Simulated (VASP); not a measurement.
Write the native input for VASP 6.6.1 that does the following.

```
Task                   : electric field gradients
Functional             : PBEsol
Potentials or basis    : VASP PAW PBE potentials, release 64 (I)
Cutoff                 : 520 eV
k mesh                 : 18 × 18 × 18
Occupations            : fermi-dirac, width 0.08 eV
Spin                   : no spin polarisation
Dipole correction      : no
Further INCAR settings : ALGO = Normal; EDIFF = 1e-08; NBANDS = 10
```

The structure of I lies in POSCAR:

```
I
1.0
   -1.5955958068      1.5955958068      4.2071683937
    1.5955958068     -1.5955958068      4.2071683937
    1.5955958068      1.5955958068     -4.2071683937
I
1
Direct
    0.0000000000      0.0000000000      0.0000000000
```

The input as run:

INCAR

```
SYSTEM = I
PREC     = Accurate       ! precision mode
ENCUT    = 520            ! plane-wave cutoff, eV
EDIFF    = 1E-8           ! SCF threshold, eV
ISMEAR   = -1             ! smearing method
SIGMA    = 0.08           ! smearing width, eV
LREAL    = .FALSE.        ! projectors in reciprocal space
LASPH    = .TRUE.         ! aspherical terms in the spheres
NELM     = 60             ! most SCF steps
ALGO     = Normal         ! electronic algorithm
ISIF     = 2              ! what is computed and relaxed
LWAVE    = .FALSE.        ! write WAVECAR
LCHARG   = .FALSE.        ! write CHGCAR
GGA      = PS             ! functional
LEFG     = .TRUE.       
NBANDS   = 10             ! bands
```

KPOINTS

```
regular mesh
0
G
  18 18 18
  0 0 0
```

Potentials or basis: VASP PAW PBE potentials, release 64 (I).

Run with:

```console
$ cat potpaw_PBE.64/I/POTCAR > POTCAR
$ mpirun -np 1 vasp_std > vasp.out
```

Results of the run:

```
Pressure                                : -0.5 GPa
Band gap on the k mesh                  : zero (an odd number of electrons rules out a gap without spin polarisation)
Largest electric field gradient by atom : I -778.6 V/Å²
```

Caveat: without QUAD_EFG the Cq values of the log hold for a quadrupole moment of 1 mb, not for the nuclei; the PAW data sets were made with another functional, which shifts forces and pressure a little; spin-orbit coupling is left out, which moves the levels of the heavy elements; an odd number of electrons without spin polarisation forces a metal; a magnetic or distorted state may lie lower.

Wall time 2.5 min on 1 thread of AMD EPYC 9R45 96-Core Processor (Zen 5) (shared host), peak memory 0.31 GiB.
